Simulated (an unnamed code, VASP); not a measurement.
**Two plane-wave programs on Tl5Ir**

The input INCAR:

```
  PREC = Accurate
  ENCUT = 520
  EDIFF = 1E-7
  ISMEAR = 0
  SIGMA = 0.1
  LREAL = False
  LASPH = True
  NELM = 80
  ALGO = Normal
  ISIF = 2
  LWAVE = False
  LCHARG = False
  GGA = PE
  NBANDS = 46
```

Contents of KPOINTS:

```
regular mesh
0
Gamma
  6 6 1
```

The input POSCAR:

```
Tl5Ir
1.0
    3.2063251400      0.0000000000      0.0000000000
   -1.6031625700      2.7767590200      0.0000000000
    0.0000000000      0.0000000000     17.8794279000
Tl Ir
5 1
Direct
    0.3333333300      0.6666666700      0.1432778600
    0.6666666700      0.3333333300      0.3216389300
    0.3333333300      0.6666666700      0.5000000000
    0.6666666700      0.3333333300      0.6783610700
    0.3333333300      0.6666666700      0.8567221400
    0.0000000000      0.0000000000      0.0000000000
```

Input for the unnamed code:

```yaml
crystal:
  lattice:
    - [3.20632514, 0.0, 0.0]
    - [-1.60316257, 2.77675902, 0.0]
    - [0.0, 0.0, 17.8794279]
  atoms:
    - { symbol: Tl, position: [0.33333333, 0.66666667, 0.14327786] }
    - { symbol: Tl, position: [0.66666667, 0.33333333, 0.32163893] }
    - { symbol: Tl, position: [0.33333333, 0.66666667, 0.5] }
    - { symbol: Tl, position: [0.66666667, 0.33333333, 0.67836107] }
    - { symbol: Tl, position: [0.33333333, 0.66666667, 0.85672214] }
    - { symbol: Ir, position: [0.0, 0.0, 0.0] }
basis:
  ecutwfc: 420
kpoints:
  mp_grid: { grid: [6, 6, 1] }
hamiltonian:
  xc: pbe
scf:
  occupations: { method: gaussian, width: 0.1 }
  lower_state_search: "off"
output:
  forces: true
  stress: true
  eigenvalues: true
```

Alike in both runs: task single point; functional PBE; k mesh 6 × 6 × 1; occupations gaussian, width 0.1 eV; no spin polarisation.

```csv
,VASP,unnamed code
version,VASP 6.6.1,unnamed code
potentials or method,"VASP PAW PBE potentials, release 64 (Tl_d, Ir)","scalar-relativistic, plane waves, PAW"
plane-wave cutoff (eV),520,420
valence electrons in the cell,74,82
```

```csv
,VASP,unnamed code,unnamed code less VASP
gap on the k mesh at the Fermi level (eV),none,none,-
pressure (GPa),-0.9,-0.8,+0.05
"traceless stress, the component that is largest in VASP (GPa)",-5.86,-5.83,+0.027
rms of the force components (eV/Å),0.344,0.343,-0.0012
```

Atom by atom the forces differ by 0.001 eV/Å (rms over components). A gap of «none» marks a metal or a gap that the smearing closes. VASP's potentials hold 74 valence electrons a cell and the unnamed code's 82, so a difference there can come from the potentials and not from the codes.

The k mesh is coarse, so the values compare programs but aren't converged. Neither program's run includes spin-orbit coupling.

Time and hardware:

- unnamed code: 7.1 s of wall time on 1 thread of an Arm Neoverse N1, started by `dft run input.yaml --threads 1 --pin off --max-ram 2560MiB --backend cpu --events-out ev --progress --plain --runs-dir out`.

Each run was timed once on a host shared with other jobs, which can slow it. A run may also have computed things that aren't shown. The unnamed code was a development build.
